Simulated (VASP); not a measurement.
# TiN in VASP: single point with PBE

Aim: the single point of TiN with PBE.

All numbers are computed with VASP 6.6.1; they aren't measurements. Logs are shortened: lines on timing, memory, paths and dates and some standing lists are left out, and cuts for length are marked.

## Step 1: The cell of the first run

The cell holds a slab with vacuum, 8 atoms: a = 2.876 Å, b = 2.876 Å, c = 31.051 Å, α = 90.00°, β = 90.00°, γ = 90.00°.

## Step 2: Single point, PBE

Contents of INCAR:

```
PREC = Accurate
ENCUT = 520
EDIFF = 1E-6
ISMEAR = 1
SIGMA = 0.1
LREAL = F
LASPH = T
NELM = 120
ALGO = Normal
ISIF = 2
LWAVE = F
LCHARG = F
LDIPOL = T
IDIPOL = 3
DIPOL = 0.5 0.5 0.698
GGA = PE
NBANDS = 44
GGA_COMPAT = F
NELMDL = -8
```

Contents of KPOINTS:

```
regular mesh
0
Gamma
  12 12 1
```

Contents of POSCAR:

```
TiN
1.0
    2.8758975697      0.0000000000      0.0000000000
    0.0000000000      2.8758975697      0.0000000000
    0.0000000000      0.0000000000     31.0508269079
Ti N
4 4
Direct
    0.0000000000      0.0000000000      0.5968535054
    0.5000000000      0.5000000000      0.6625784055
    0.0000000000      0.0000000000      0.7332951392
    0.5000000000      0.5000000000      0.7991535822
    0.5000000000      0.5000000000      0.5915669602
    0.0000000000      0.0000000000      0.6638284293
    0.5000000000      0.5000000000      0.7330013780
    0.0000000000      0.0000000000      0.8055703659
```

Potentials or basis: VASP PAW PBE potentials, release 64 (Ti_sv, N).

The run is started by

```sh
> cat potpaw_PBE.64/Ti_sv/POTCAR potpaw_PBE.64/N/POTCAR > POTCAR
> mpirun -np 1 vasp_std > vasp.out
```

OUTCAR:

```text
PREC = Accurate
   ENCUT = 520
   EDIFF = 1E-6
   ISMEAR = 1
   LREAL = F
   LASPH = T
   NELM = 120
   ISIF = 2
   GGA = PE
   NELMDL = -8

 ion  position               nearest neighbor table
   1  0.000  0.000  0.597-   5 2.04   5 2.04   5 2.04   5 2.04   6 2.08   2 2.88   2 2.88   2 2.88
                             2 2.88
   2  0.500  0.500  0.663-   6 2.03   6 2.03   6 2.03   6 2.03   7 2.19   5 2.20   1 2.88   1 2.88
                             1 2.88   1 2.88
   3  0.000  0.000  0.733-   7 2.03   7 2.03   7 2.03   7 2.03   6 2.16   8 2.24   4 2.88   4 2.88
                             4 2.88   4 2.88
   4  0.500  0.500  0.799-   8 2.04   8 2.04   8 2.04   8 2.04   7 2.05   3 2.88   3 2.88   3 2.88
                             3 2.88
   5  0.500  0.500  0.592-   1 2.04   1 2.04   1 2.04   1 2.04   2 2.20
   6  0.000  0.000  0.664-   2 2.03   2 2.03   2 2.03   2 2.03   1 2.08   3 2.16
   7  0.500  0.500  0.733-   3 2.03   3 2.03   3 2.03   3 2.03   4 2.05   2 2.19
   8  0.000  0.000  0.806-   4 2.04   4 2.04   4 2.04   4 2.04   3 2.24

  LATTYP: Found a simple tetragonal cell.
 ALAT       =     2.8758975697
 C/A-ratio  =    10.7969168426

  Lattice vectors:

 A1 = (   2.8758975697,   0.0000000000,   0.0000000000)
 A2 = (   0.0000000000,   2.8758975697,   0.0000000000)
 A3 = (   0.0000000000,   0.0000000000,  31.0508269079)

Analysis of symmetry for initial positions (statically):
=====================================================================
 Subroutine PRICEL returns:
 Original cell was already a primitive cell.

 Routine SETGRP: Setting up the symmetry group for a
 simple tetragonal supercell.

 Subroutine GETGRP returns: Found  8 space group operations
 (whereof  8 operations were pure point group operations)
 out of a pool of 16 trial point group operations.

The static configuration has the point symmetry C_4v.

Analysis of symmetry for dynamics (positions and initial velocities):
=====================================================================
 Subroutine PRICEL returns:
 Original cell was already a primitive cell.

 Routine SETGRP: Setting up the symmetry group for a
 simple tetragonal supercell.

 Subroutine GETGRP returns: Found  8 space group operations
 (whereof  8 operations were pure point group operations)
 out of a pool of 16 trial point group operations.

The dynamic configuration has the point symmetry C_4v.

 Subroutine INISYM returns: Found  8 space group operations
 (whereof  8 operations are pure point group operations),
 and found     1 'primitive' translations

----------------------------------------------------------------------------------------

                                     Primitive cell

  volume of cell :     256.8148

  direct lattice vectors                    reciprocal lattice vectors
     2.875897570  0.000000000  0.000000000     0.347717530  0.000000000  0.000000000
     0.000000000  2.875897570  0.000000000     0.000000000  0.347717530  0.000000000
     0.000000000  0.000000000 31.050826908     0.000000000  0.000000000  0.032205261

  length of vectors
     2.875897570  2.875897570 31.050826908     0.347717530  0.347717530  0.032205261

  position of ions in fractional coordinates (direct lattice)
     0.000000000  0.000000000  0.596853505
     0.500000000  0.500000000  0.662578405
     0.000000000  0.000000000  0.733295139
     0.500000000  0.500000000  0.799153582
     0.500000000  0.500000000  0.591566960
     0.000000000  0.000000000  0.663828429
     0.500000000  0.500000000  0.733001378
     0.000000000  0.000000000  0.805570366

  ion indices of the primitive-cell ions
   primitive index   ion index
                 1           1
                 2           2
                 3           3
                 4           4
                 5           5
                 6           6
                 7           7
                 8           8

----------------------------------------------------------------------------------------

 KPOINTS: regular mesh

Automatic generation of k-mesh.
 Grid dimensions read from file:
 generate k-points for:   12   12    1

 Generating k-lattice:

  Cartesian coordinates                     Fractional coordinates (reciprocal lattice)
     0.028976461  0.000000000  0.000000000     0.083333333  0.000000000  0.000000000
     0.000000000  0.028976461  0.000000000     0.000000000  0.083333333  0.000000000
     0.000000000  0.000000000  0.032205261     0.000000000  0.000000000  1.000000000

  Length of vectors
     0.028976461  0.028976461  0.032205261

  Shift w.r.t. Gamma in fractional coordinates (k-lattice)
     0.000000000  0.000000000  0.000000000

 Subroutine IBZKPT returns following result:
 ===========================================

 Found     28 irreducible k-points:

 Following reciprocal coordinates:
            Coordinates               Weight
  0.000000  0.000000  0.000000      1.000000
  0.083333  0.000000  0.000000      4.000000
  0.166667  0.000000  0.000000      4.000000
  0.250000  0.000000  0.000000      4.000000
  0.333333  0.000000  0.000000      4.000000
  0.416667  0.000000  0.000000      4.000000
[... 16 lines left out ...]
  0.333333  0.333333  0.000000      4.000000
  0.416667  0.333333  0.000000      8.000000
 [... further k-points ...]
   k-points           NKPTS =     28   k-points in BZ     NKDIM =     28   number of bands    NBANDS=     44
   number of dos      NEDOS =    301   number of ions     NIONS =      8
   total plane-waves  NPLWV = 138240
   dimension x,y,z NGX =    24 NGY =   24 NGZ =  240
   dimension x,y,z NGXF=    48 NGYF=   48 NGZF=  480
   ions per type =               4   4
   NGX,Y,Z   is equivalent  to a cutoff of  13.87, 13.87, 12.85 a.u.
   NGXF,Y,Z  is equivalent  to a cutoff of  27.75, 27.75, 25.70 a.u.
 SYSTEM =  unknown system
   PREC   = accura    normal or accurate (medium, high low for compatibility)
   ISTART =      0    job   : 0-new  1-cont  2-samecut
   ICHARG =      2    charge: 1-file 2-atom 10-const
   ISPIN  =      1    spin polarized calculation?
   LNONCOLLINEAR =      F non collinear calculations
   LSORBIT =      F    spin-orbit coupling
   LASPH  =      T    aspherical Exc in radial PAW
   ENCUT  =  520.0 eV  38.22 Ry    6.18 a.u.   5.35  5.35 57.73*2*pi/ulx,y,z
   NELM   =    120;   NELMIN=  2; NELMDL= -8     # of ELM steps
   EDIFF  = 0.1E-05   stopping-criterion for ELM
   LREAL  =      F    real-space projection
   EDIFFG = 0.1E-04   stopping-criterion for IOM
   NSW    =      0    number of steps for IOM
   IBRION =     -1    ionic relax: 0-MD 1-quasi-New 2-CG
   NFREE  =      0    steps in history (QN), initial steepest desc. (CG)
   ISIF   =      2    stress and relaxation
   ISYM   =      2    0-nonsym 1-usesym 2-fastsym
   POTIM  = 0.5000    time-step for ionic-motion
   TEBEG  =    0.0;   TEEND  =   0.0 temperature during run
   PSTRESS=    0.0 pullay stress
   NELECT =      68.0000    total number of electrons
   NUPDOWN=      -1.0000    fix difference up-down
   EMIN   =  10.00;   EMAX   =-10.00  energy-range for DOS
   EFERMI =   0.00;   METHOD = LEGACY
   ISMEAR =     1;   SIGMA  =   0.10  broadening in eV -4-tet -1-fermi 0-gaus
   EFERMI_NEDOS =   21; number of points for ismear=-14 and -15
   IALGO  =     38    algorithm
   IMIX   =      4    mixing-type and parameters
     AMIX     =   0.40;   BMIX     =  1.00
     AMIX_MAG =   1.60;   BMIX_MAG =  1.00
  volume/ion in A,a.u.               =      32.10       216.63
  Fermi-wavevector in a.u.,A,eV,Ry     =   1.051246  1.986567 15.036053  1.105119
  Thomas-Fermi vector in A             =   2.186282
   LORBIT       =      0    0 simple, 1 ext, 2 COOP (PROOUT), +10 PAW based schemes
   GGA     = PE    functional components
   LHFCALC =     F    Hartree Fock is set to
   AEXX    =    0.0000 exact exchange contribution
   IVDW    =     0    specifies the selected vdW correction
   LEPSILON=     F    determine dielectric tensor
   LRPA    =     F    only Hartree local field effects (RPA)
 non-spin polarized calculation
 Methfessel and Paxton  Order N= 1 SIGMA  =   0.10
  energy-cutoff  :      520.00
  volume of cell :      256.81
 maximum number of plane-waves:      6981
 NGX is ok and might be reduce to    24
   NGX = 11   NGY = 11   NGZ =115

 dipolmoment           0.000000      0.000000     -0.004274 electrons x Angstroem

 number of electron      68.0000005 magnetization

 dipolmoment           0.000000      0.000000      0.007962 electrons x Angstroem

 Free energy of the ion-electron system (eV)
  ---------------------------------------------------
  ext. energy  EPLUGINS =         0.00000000
  ---------------------------------------------------
  free energy    TOTEN  =       -76.78354349 eV

  energy without entropy =      -76.78701423  energy(sigma->0) =      -76.78470040

 E-fermi :   1.5250     XC(G=0):  -4.3075

 val. band max:        1.5206555397   @ k =   0.0000   0.0000   0.0000
 cond. band min:       1.5368306195   @ k =   0.1667   0.0000   0.0000
 fundamental gap:      0.0161750798
 Fermi energy:         1.5250028164

 k-point     1 :       0.0000    0.0000    0.0000
  band No.  band energies     occupation
      1     -56.1660      2.00000
      2     -56.1431      2.00000
      3     -56.0596      2.00000
      4     -56.0104      2.00000
      5     -32.7216      2.00000
      6     -32.6301      2.00000
[... 36 lines left out ...]
     43       2.7778     -0.00000
     44       3.0260     -0.00000

 k-point     2 :       0.0833    0.0000    0.0000
  band No.  band energies     occupation
      1     -56.1603      2.00000
      2     -56.1382      2.00000
      3     -56.0569      2.00000
      4     -56.0089      2.00000
      5     -32.7117      2.00000
      6     -32.6350      2.00000
[... 1026 lines left out ...]
 k-point    24 :       0.4167    0.3333    0.0000
  band No.  band energies     occupation
      1     -56.0400      2.00000
      2     -56.0242      2.00000
      3     -55.9798      2.00000
      4     -55.9700      2.00000
      5     -32.7252      2.00000
      6     -32.7171      2.00000
[... 36 lines left out ...]
     43       4.2138      0.00000
     44       4.3117      0.00000

 [... further k-points ...]

------------------------ aborting loop because EDIFF is reached ----------------------------------------

 vacuum level on the upper side and lower side of the slab       (xc-potential included)         0.077        -0.094

  FORCE on cell =-STRESS in cart. coord.  units (eV):
  Direction    XX          YY          ZZ          XY          YZ          ZX
  --------------------------------------------------------------------------------------
  -------------------------------------------------------------------------------------
  Total       11.6639160     11.6639160     -0.0683983      0.0000000      0.0000000     -0.0000000
  in kB       72.7670834     72.7670834     -0.4267131      0.0000000      0.0000000     -0.0000000
  external PRESSURE =      48.3691512 kB  Pullay stress =       0.0000000 kB

 VOLUME and BASIS-vectors are now :
 -----------------------------------------------------------------------------
  energy-cutoff  :      520.00
  volume of cell :      256.81
      direct lattice vectors                 reciprocal lattice vectors
     2.875897570  0.000000000  0.000000000     0.347717530  0.000000000  0.000000000
     0.000000000  2.875897570  0.000000000     0.000000000  0.347717530  0.000000000
     0.000000000  0.000000000 31.050826908     0.000000000  0.000000000  0.032205261

 POSITION                                       TOTAL-FORCE (eV/Angst)
 -----------------------------------------------------------------------------------
      0.00000      0.00000     18.53279        -0.000000     -0.000000      0.393498
      1.43795      1.43795     20.57361         0.000000      0.000000      0.159715
      0.00000      0.00000     22.76942        -0.000000      0.000000      0.088190
      1.43795      1.43795     24.81438         0.000000     -0.000000      0.025583
      1.43795      1.43795     18.36864         0.000000      0.000000     -0.318284
      0.00000      0.00000     20.61242         0.000000      0.000000     -0.285404
      1.43795      1.43795     22.76030         0.000000      0.000000     -0.044167
      0.00000      0.00000     25.01363         0.000000      0.000000     -0.019130
 -----------------------------------------------------------------------------------
    total drift:                                0.000000     -0.000000     -0.000140

  FREE ENERGIE OF THE ION-ELECTRON SYSTEM (eV)
  ---------------------------------------------------
  free  energy   TOTEN  =       -76.7835434944 eV

  energy  without entropy=      -76.7870142255  energy(sigma->0) =      -76.78470040

 vacuum level on the upper side and lower side of the slab         4.239         4.065
```

Wall time 12 min (1 thread of Intel Xeon Platinum 8259CL at 2.50GHz (Skylake/Cascade Lake), shared host); peak memory 0.49 GiB.

What came out:

| Property | Result |
| --- | --- |
| Free energy | -76.7835 eV |
| Largest force | 0.393 eV/Å |
| Band gap on the k mesh | zero (bands 34 and 35 overlap by 2.72 eV) |

Forces in eV/Å, atoms in the order of the input:
```
Ti   0.000  0.000  0.393
Ti   0.000  0.000  0.160
Ti   0.000  0.000  0.088
Ti   0.000  0.000  0.026
N    0.000  0.000 -0.318
N    0.000  0.000 -0.285
N    0.000  0.000 -0.044
N    0.000  0.000 -0.019
```

Levels at points of the mesh, in eV from the Fermi level:
```csv
k point,band 32,band 33,band 34,band 35,band 36,band 37
"(0.00, 0.00, 0.00)",-2.13,-2.03,-2.03,-1.57,-1.06,-0.12
"(0.50, 0.00, 0.00)",-4.89,1.13,1.15,1.38,1.39,1.72
"(0.50, 0.50, 0.00)",-2.99,-2.76,-2.76,-0.68,-0.68,1.64
```
